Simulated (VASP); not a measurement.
# ZnS (Fm-3m) in VASP: further runs

ZnS is run at these levels: PBE; tasks: single point.

All numbers are computed with VASP 6.6.1; they aren't measurements. Logs are shortened: lines on timing, memory, paths and dates and some standing lists are left out, and cuts for length are marked.

## 1. The cell of the first run

It takes space group Fm-3m (No. 225, cubic). Conventional cell: a = 5.703 Å, b = 5.703 Å, c = 5.703 Å, α = 90.00°, β = 90.00°, γ = 90.00°. Zn (site symmetry m-3m) has 6 S at 2.85 Å within 3.8 Å. S (site symmetry m-3m) has 6 Zn at 2.85 Å within 3.8 Å.

## 2. Single point, PBE (Hg replaced by Zn, lengths x 0.975, strained)

Contents of INCAR:

```
  PREC = Accurate
  ENCUT = 500
  EDIFF = 1E-6
  ISMEAR = 0
  SIGMA = 0.1
  LREAL = F
  LASPH = T
  NELM = 120
  ALGO = Normal
  ISIF = 2
  LWAVE = F
  LCHARG = T
  GGA = PE
  LELF = T
  LVHAR = T
  NBANDS = 16
  GGA_COMPAT = F
```

Contents of KPOINTS:

```
Automatic mesh
0
Gamma
  6 6 6
```

Contents of POSCAR:

```
ZnS
1.0
    0.0000000000      2.8516845739      2.8516845739
    2.8516845739      0.0000000000      2.8516845739
    2.8516845739      2.8516845739      0.0000000000
Zn S
1 1
Direct
    0.0000000000      0.0000000000      0.0000000000
    0.5000000000      0.5000000000      0.5000000000
```

Potentials or basis: VASP PAW PBE potentials, release 64 (Zn, S).

Started as:

```console
$ cat potpaw_PBE.64/Zn/POTCAR potpaw_PBE.64/S/POTCAR > POTCAR
$ mpirun -np 1 vasp_std > vasp.out
```

OUTCAR:

```text
PREC = Accurate
   ENCUT = 500
   EDIFF = 1E-6
   ISMEAR = 0
   LREAL = F
   LASPH = T
   NELM = 120
   ISIF = 2
   GGA = PE

 ion  position               nearest neighbor table
   1  0.000  0.000  0.000-   2 2.85   2 2.85   2 2.85   2 2.85   2 2.85   2 2.85
   2  0.500  0.500  0.500-   1 2.85   1 2.85   1 2.85   1 2.85   1 2.85   1 2.85

  LATTYP: Found a face centered cubic cell.
 ALAT       =     5.7033691478

  Lattice vectors:

 A1 = (   0.0000000000,   2.8516845739,   2.8516845739)
 A2 = (   2.8516845739,   0.0000000000,   2.8516845739)
 A3 = (   2.8516845739,   2.8516845739,   0.0000000000)

Analysis of symmetry for initial positions (statically):
=====================================================================
 Subroutine PRICEL returns:
 Original cell was already a primitive cell.

 Routine SETGRP: Setting up the symmetry group for a
 face centered cubic supercell.

 Subroutine GETGRP returns: Found 48 space group operations
 (whereof 48 operations were pure point group operations)
 out of a pool of 48 trial point group operations.

The static configuration has the point symmetry O_h .

Analysis of symmetry for dynamics (positions and initial velocities):
=====================================================================
 Subroutine PRICEL returns:
 Original cell was already a primitive cell.

 Routine SETGRP: Setting up the symmetry group for a
 face centered cubic supercell.

 Subroutine GETGRP returns: Found 48 space group operations
 (whereof 48 operations were pure point group operations)
 out of a pool of 48 trial point group operations.

The dynamic configuration has the point symmetry O_h .

 Subroutine INISYM returns: Found 48 space group operations
 (whereof 48 operations are pure point group operations),
 and found     1 'primitive' translations

----------------------------------------------------------------------------------------

                                     Primitive cell

  volume of cell :      46.3804

  direct lattice vectors                    reciprocal lattice vectors
     0.000000000  2.851684574  2.851684574    -0.175334960  0.175334960  0.175334960
     2.851684574  0.000000000  2.851684574     0.175334960 -0.175334960  0.175334960
     2.851684574  2.851684574  0.000000000     0.175334960  0.175334960 -0.175334960

[... 70 lines left out ...]
   LSORBIT =      F    spin-orbit coupling
   LASPH  =      T    aspherical Exc in radial PAW
   ENCUT  =  500.0 eV  36.75 Ry    6.06 a.u.   7.35  7.35  7.35*2*pi/ulx,y,z
   NELM   =    120;   NELMIN=  2; NELMDL= -5     # of ELM steps
   EDIFF  = 0.1E-05   stopping-criterion for ELM
   LREAL  =      F    real-space projection
   EDIFFG = 0.1E-04   stopping-criterion for IOM
   NSW    =      0    number of steps for IOM
   IBRION =     -1    ionic relax: 0-MD 1-quasi-New 2-CG
   NFREE  =      0    steps in history (QN), initial steepest desc. (CG)
   ISIF   =      2    stress and relaxation
   ISYM   =      2    0-nonsym 1-usesym 2-fastsym
   POTIM  = 0.5000    time-step for ionic-motion
   TEBEG  =    0.0;   TEEND  =   0.0 temperature during run
   PSTRESS=    0.0 pullay stress
   NELECT =      18.0000    total number of electrons
   NUPDOWN=      -1.0000    fix difference up-down
   EMIN   =  10.00;   EMAX   =-10.00  energy-range for DOS
   EFERMI =   0.00;   METHOD = LEGACY
   ISMEAR =     0;   SIGMA  =   0.10  broadening in eV -4-tet -1-fermi 0-gaus
   EFERMI_NEDOS =   21; number of points for ismear=-14 and -15
   IALGO  =     38    algorithm
   IMIX   =      4    mixing-type and parameters
     AMIX     =   0.40;   BMIX     =  1.00
     AMIX_MAG =   1.60;   BMIX_MAG =  1.00
  volume/ion in A,a.u.               =      23.19       156.50
  Fermi-wavevector in a.u.,A,eV,Ry     =   1.194137  2.256592 19.401409  1.425963
  Thomas-Fermi vector in A             =   2.330134
   LORBIT       =      0    0 simple, 1 ext, 2 COOP (PROOUT), +10 PAW based schemes
   GGA     = PE    functional components
   LHFCALC =     F    Hartree Fock is set to
   AEXX    =    0.0000 exact exchange contribution
   IVDW    =     0    specifies the selected vdW correction
   LEPSILON=     F    determine dielectric tensor
   LRPA    =     F    only Hartree local field effects (RPA)
 non-spin polarized calculation
 Gauss-broadening in eV      SIGMA  =   0.10
  energy-cutoff  :      500.00
  volume of cell :       46.38
 maximum number of plane-waves:      1243
 NGX is ok and might be reduce to    30
   NGX = 15   NGY = 15   NGZ = 15

 number of electron      18.0000019 magnetization

 Free energy of the ion-electron system (eV)
  ---------------------------------------------------
  ext. energy  EPLUGINS =         0.00000000
  ---------------------------------------------------
  free energy    TOTEN  =        -5.47365503 eV

  energy without entropy =       -5.47012311  energy(sigma->0) =       -5.47188907

 E-fermi :   0.9322     XC(G=0):  -9.2322

 val. band max:        0.8973862849   @ k =   0.0000   0.0000   0.0000
 cond. band min:       1.8528909636   @ k =   0.5000   0.3333   0.0000
 fundamental gap:      0.9555046786
 Fermi energy:         0.9322140924

 k-point     1 :       0.0000    0.0000    0.0000
  band No.  band energies     occupation
      1     -10.8459      2.00000
      2      -5.0038      2.00000
      3      -5.0038      2.00000
      4      -4.9988      2.00000
      5      -4.9988      2.00000
      6      -4.9988      2.00000
[... 281 lines left out ...]
      3      -5.0260      2.00000
      4      -4.9641      2.00000
      5      -4.9182      2.00000
      6      -4.8151      2.00000
[... 8 lines left out ...]
     15      13.8365      0.00000
     16      15.6167      0.00000

------------------------ aborting loop because EDIFF is reached ----------------------------------------

  FORCE on cell =-STRESS in cart. coord.  units (eV):
  Direction    XX          YY          ZZ          XY          YZ          ZX
  --------------------------------------------------------------------------------------
  -------------------------------------------------------------------------------------
  Total       -3.8122279     -3.8122279     -3.8122279      0.0000000      0.0000000     -0.0000000
  in kB     -131.6906615   -131.6906615   -131.6906615      0.0000000      0.0000000     -0.0000000
  external PRESSURE =    -131.6906615 kB  Pullay stress =       0.0000000 kB

 VOLUME and BASIS-vectors are now :
 -----------------------------------------------------------------------------
  energy-cutoff  :      500.00
  volume of cell :       46.38
      direct lattice vectors                 reciprocal lattice vectors
     0.000000000  2.851684574  2.851684574    -0.175334960  0.175334960  0.175334960
     2.851684574  0.000000000  2.851684574     0.175334960 -0.175334960  0.175334960
     2.851684574  2.851684574  0.000000000     0.175334960  0.175334960 -0.175334960

 POSITION                                       TOTAL-FORCE (eV/Angst)
 -----------------------------------------------------------------------------------
      0.00000      0.00000      0.00000         0.000000     -0.000000     -0.000000
      2.85168      2.85168      2.85168        -0.000000      0.000000      0.000000
 -----------------------------------------------------------------------------------
    total drift:                               -0.000000      0.000000      0.000000

  FREE ENERGIE OF THE ION-ELECTRON SYSTEM (eV)
  ---------------------------------------------------
  free  energy   TOTEN  =        -5.4736550305 eV

  energy  without entropy=       -5.4701231069  energy(sigma->0) =       -5.47188907
```

OSZICAR:

```text
N       E                     dE             d eps       ncg     rms          rms(c)
DAV:   1     0.919682275385E+02    0.91968E+02   -0.87088E+03   512   0.128E+03
DAV:   2     0.422031809553E-01   -0.91926E+02   -0.85665E+02   600   0.261E+02
DAV:   3    -0.604779167028E+01   -0.60900E+01   -0.60615E+01   624   0.629E+01
DAV:   4    -0.611408646713E+01   -0.66295E-01   -0.66259E-01   656   0.701E+00
DAV:   5    -0.611492143910E+01   -0.83497E-03   -0.83496E-03   656   0.728E-01    0.422E+00
DAV:   6    -0.550171728218E+01    0.61320E+00   -0.11028E+00   720   0.235E+01    0.332E+00
DAV:   7    -0.548003910926E+01    0.21678E-01   -0.13337E-01   584   0.383E+00    0.185E+00
DAV:   8    -0.547358113030E+01    0.64580E-02   -0.92618E-03   600   0.988E-01    0.237E-01
DAV:   9    -0.547354641863E+01    0.34712E-04   -0.84306E-04   688   0.271E-01    0.116E-01
DAV:  10    -0.547365308007E+01   -0.10666E-03   -0.15688E-04   592   0.109E-01    0.759E-03
DAV:  11    -0.547365496361E+01   -0.18835E-05   -0.86966E-06   616   0.231E-02    0.417E-03
DAV:  12    -0.547365503053E+01   -0.66922E-07   -0.53108E-07   392   0.907E-03
   1 F= -.54736550E+01 E0= -.54718891E+01  d E =-.353192E-02
```

Wall time 7.7 s (1 thread of Intel Xeon 6975P-C (Granite Rapids), shared host); peak memory 0.16 GiB.

Results:

* Free energy: -5.4737 eV
* Pressure: -13.2 GPa
* Band gap on the k mesh: zero (band 9 reaches 0.89 eV, above the bottom of band 10 at 0.52 eV)

Caveat: the cell differs from its parent crystal (Hg replaced by Zn, lengths x 0.975, strained).

## 3. Single point, PBE (Hg replaced by Zn, lengths x 0.975, strained)

Contents of INCAR:

```
PREC = Accurate ; ENCUT = 500
EDIFF = 1E-6 ; ISMEAR = 0
SIGMA = 0.1 ; LREAL = F
LASPH = T ; NELM = 120
ALGO = Normal ; ISIF = 2
LWAVE = F ; LCHARG = T
GGA = PE ; LELF = T
LVHAR = T ; NBANDS = 16
GGA_COMPAT = F
```

Contents of KPOINTS:

```
Automatic mesh
0
Gamma
  12 12 12
```

POSCAR is that of step 2.

Potentials or basis: VASP PAW PBE potentials, release 64 (Zn, S).

Started as:

```console
$ cat potpaw_PBE.64/Zn/POTCAR potpaw_PBE.64/S/POTCAR > POTCAR
$ mpirun -np 1 vasp_std > vasp.out
```

Run time: 24 s. Hardware: 1 thread of Intel Xeon 6975P-C (Granite Rapids), shared host; peak memory 0.2 GiB.

It converged, with:

```
Free energy            : -5.4733 eV
Pressure               : -13.3 GPa
Band gap on the k mesh : zero (band 9 reaches 0.90 eV, above the bottom of band 10 at 0.51 eV)
```

Levels at points of the mesh, in eV from the Fermi level:
```csv
k point,band 5,band 6,band 7,band 8,band 9,band 10,band 11,band 12,band 13,band 14
"(0.00, 0.00, 0.00)",-5.95,-5.95,-0.30,-0.30,-0.30,-0.05,9.01,9.01,9.01,9.45
"(0.50, 0.00, 0.00)",-5.89,-5.89,-4.23,-0.14,-0.14,3.72,4.65,5.63,5.63,11.61
"(0.50, 0.50, 0.00)",-5.87,-5.73,-3.18,-1.46,-1.46,-0.43,6.07,8.93,9.58,9.58
```

Caveat: the cell differs from its parent crystal (Hg replaced by Zn, lengths x 0.975, strained).
